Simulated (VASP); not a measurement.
## MgF2: single point with PBEsol

The system is MgF2.

```
Mg F
1.0
     0.00000   -4.68211    3.05559
    -4.68211    0.00000    3.05559
    -4.68211   -4.68211   -3.05559
Mg F
6 12
Direct
  0.32893 0.36494 0.65685
  0.66065 0.65045 0.34818
  0.03628 0.99322 0.00705
  0.31292 0.35938 0.17401
  0.68950 0.64863 0.79503
  0.98910 0.00393 0.49550
  0.22518 0.21331 0.46827
  0.57657 0.57722 0.08040
  0.82681 0.88567 0.82090
  0.04296 0.64230 0.14409
  0.34741 0.96123 0.76807
  0.66049 0.31508 0.47693
  0.13131 0.11917 0.20188
  0.44623 0.42779 0.87145
  0.82086 0.75202 0.49712
  0.61177 0.08216 0.17663
  0.96878 0.31720 0.82888
  0.26225 0.70466 0.51401
```

This cell differs from its parent crystal: dynamics (nvt langevin) at 1200 K, volume x 1.04, from the last frame before.

| Quantity | Value |
| --- | --- |
| Program | VASP 6.6.1 |
| Task | single point |
| Functional | PBEsol |
| Potentials or basis | VASP PAW PBE potentials, release 64 (Mg, F) |
| Cutoff | 520 eV |
| k mesh | 2 × 2 × 2, shifted |
| Occupations | fermi-dirac, width 0.1034 eV |
| Spin | no spin polarisation |

The pressure is 2.1 GPa and the largest force is 3.471 eV/Å. The band gap on the k mesh is 6.47 eV, direct.

Forces on the atoms (eV/Å):
```
Mg   0.961 -0.340 -2.769
Mg  -0.137  2.178  2.699
Mg   0.214  0.987 -0.082
Mg   0.710 -1.542  1.405
Mg  -0.098  0.369 -1.644
Mg  -1.172 -0.220  0.214
F   -1.103  0.599  0.586
F   -1.867 -1.091 -1.102
F   -0.333 -0.597  2.355
F   -1.065  0.693 -0.747
F   -0.424 -1.114 -0.419
F    0.623 -1.146 -0.237
F    1.293  1.454 -1.306
F    1.226  1.560  0.097
F   -0.164  0.297 -1.049
F    1.522 -1.662 -0.363
F   -0.819  0.382  1.237
F    0.632 -0.807  1.124
```

Stress tensor (GPa, compression positive):
```
 0.93  0.19 -3.92
 0.19  2.01  0.13
-3.92  0.13  3.32
```

Levels at points of the mesh, in eV from the valence-band top:
| k point | band 46 | band 47 | band 48 | band 49 | band 50 | band 51 |
| --- | --- | --- | --- | --- | --- | --- |
| (0.25, 0.25, 0.25) | -0.28 | -0.16 | 0.00 | 6.47 | 9.27 | 9.81 |

Wall time 96 s on 1 thread of Intel(R) Xeon(R) Platinum 8259CL CPU @ 2.50GHz (Skylake/Cascade Lake), on a shared host, peak memory 0.29 GiB.

Caveat: the k points lie up to 0.61 Å⁻¹ apart; the PAW data sets were made with another functional, which shifts forces and pressure a little. A k mesh can miss the band edges.
